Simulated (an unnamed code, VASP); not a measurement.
HfC in VASP and in the unnamed code

INCAR

```
PREC = Accurate
ENCUT = 520
EDIFF = 1E-6
ISMEAR = -1
SIGMA = 0.05
LREAL = F
LASPH = T
NELM = 100
ALGO = Normal
ISIF = 2
LWAVE = F
LCHARG = T
GGA = PS
LELF = T
LVHAR = T
NBANDS = 14
```

The input KPOINTS:

```
Automatic mesh
0
Gamma
  15 15 15
```

Contents of POSCAR:

```
HfC
1.0
    0.0000000000      2.3250000000      2.3947500000
    2.3250000000      0.0000000000      2.3947500000
    2.3250000000      2.3250000000      0.0000000000
Hf C
1 1
Direct
    0.5000000000      0.5000000000      0.5000000000
    0.0000000000      0.0000000000      0.0000000000
```

Input for the unnamed code:

```yaml
crystal:
  lattice:
    - [0.0, 2.325, 2.39475]
    - [2.325, 0.0, 2.39475]
    - [2.325, 2.325, 0.0]
  atoms:
    - { symbol: Hf, position: [0.5, 0.5, 0.5] }
    - { symbol: C, position: [0.0, 0.0, 0.0] }
kpoints:
  mp_grid: { grid: [15, 15, 15] }
  band_path:
    path:
      - [0.0, 0.0, 0.0]
      - [0.0, 0.5, 0.5]
      - [0.25, 0.75, 0.5]
      - [0.0, 0.5, 0.0]
      - [0.0, 0.0, 0.0]
      - [0.5, 0.5, 0.0]
      - [0.3678244886, 0.6321755114, 0.0]
      - [-0.3678244886, 0.3678244886, 0.0]
      - [0.0, 0.0, 0.0]
    npoints: 5
scf:
  occupations: { method: fermi_dirac, width: 0.05 }
hamiltonian:
  xc: pbesol
  pseudopotentials: { kind: all_electron, lapw: { basis_error: 0.001 } }
output:
  forces: true
  stress: true
  eigenvalues: true
```

Change from the starting cell: zz strain of +3 %.

Alike in both runs: task single point; functional PBEsol; k mesh 15 × 15 × 15; occupations fermi-dirac, width 0.05 eV; no spin polarisation.

|  | VASP | unnamed code |
| --- | --- | --- |
| version | VASP 6.6.1 | unnamed code |
| potentials or method | VASP PAW PBE potentials, release 64 (Hf_pv, C), cutoff 520 eV | all-electron LAPW, scalar-relativistic |

|  | VASP | unnamed code | unnamed code less VASP |
| --- | --- | --- | --- |
| pressure (GPa) | -12.9 | -12.3 | +0.59 |
| traceless stress, the component that is largest in VASP (GPa) | -6.30 | -6.20 | +0.102 |

VASP's potentials were made for PBE, not for PBEsol. The unnamed code ran all-electron here, and VASP with PAW potentials.

Neither program's run includes spin-orbit coupling.

Run times:

- unnamed code: 65 s of wall time on 1 thread of an Arm Neoverse V2, started by `dft run input.yaml --threads 1 --pin off --max-ram 3072MiB --backend cpu --events-out ev --progress --plain --runs-dir out`.

Each run was timed once on a shared host, so it is rough. A time includes anything else that the run computed. The unnamed code was a development build.
